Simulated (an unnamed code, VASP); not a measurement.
**Two plane-wave programs on CaIr2S4**

```xyz
14
Lattice="0.0000 5.0296 5.0296 5.0296 0.0000 5.0296 5.0296 5.0296 0.0000" Properties=species:S:1:pos:R:3 pbc="T T T"
Ca    2.5148    2.5148    2.5148
Ca    0.0000    0.0000    0.0000
Ir    6.2870    3.7722    3.7722
Ir    3.7722    3.7722    6.2870
Ir    6.2870    6.2870    6.2870
Ir    3.7722    6.2870    3.7722
S     3.9778    3.9778    3.9778
S     6.4926    8.5963    6.4926
S     6.0815    6.0815    3.9778
S     8.5963    8.5963    8.5963
S     8.5963    6.4926    6.4926
S     6.4926    6.4926    8.5963
S     6.0815    3.9778    6.0815
S     3.9778    6.0815    6.0815
```

Alike in both runs: task relaxation of the atoms; functional PBE; k mesh 6 × 6 × 6; occupations gaussian, width 0.02 eV; no spin polarisation.

|  | VASP | unnamed code |
| --- | --- | --- |
| version | VASP 6.6.1 | unnamed code |
| potentials or method | VASP PAW PBE potentials, release 64 (Ca_sv, Ir, S) | scalar-relativistic, plane waves, PAW |
| plane-wave cutoff (eV) | 520 | 420 |
| valence electrons in the cell | 104 | 136 |

|  | VASP | unnamed code | unnamed code less VASP |
| --- | --- | --- | --- |
| gap on the k mesh at the Fermi level, each at its own relaxed structure (eV) | 1.39 | 1.39 | 0.000 |

VASP's potentials hold 104 valence electrons a cell and the unnamed code's 136, so a difference there can come from the potentials and not from the codes. The unnamed code's warnings: stress scf threshold loose.

Neither program's run includes spin-orbit coupling.

How long it took:

- unnamed code: 47 s of wall time on 1 thread of an Intel Xeon 6975P-C (Granite Rapids), started by `dft run input.yaml --threads 1 --pin off --max-ram 2560MiB --backend cpu --events-out ev --progress --plain --runs-dir out`.

Each time is that of a single run on a shared host, so it is rough. The unnamed code's time covers its whole relaxation, of 4 steps. The unnamed code was a development build.
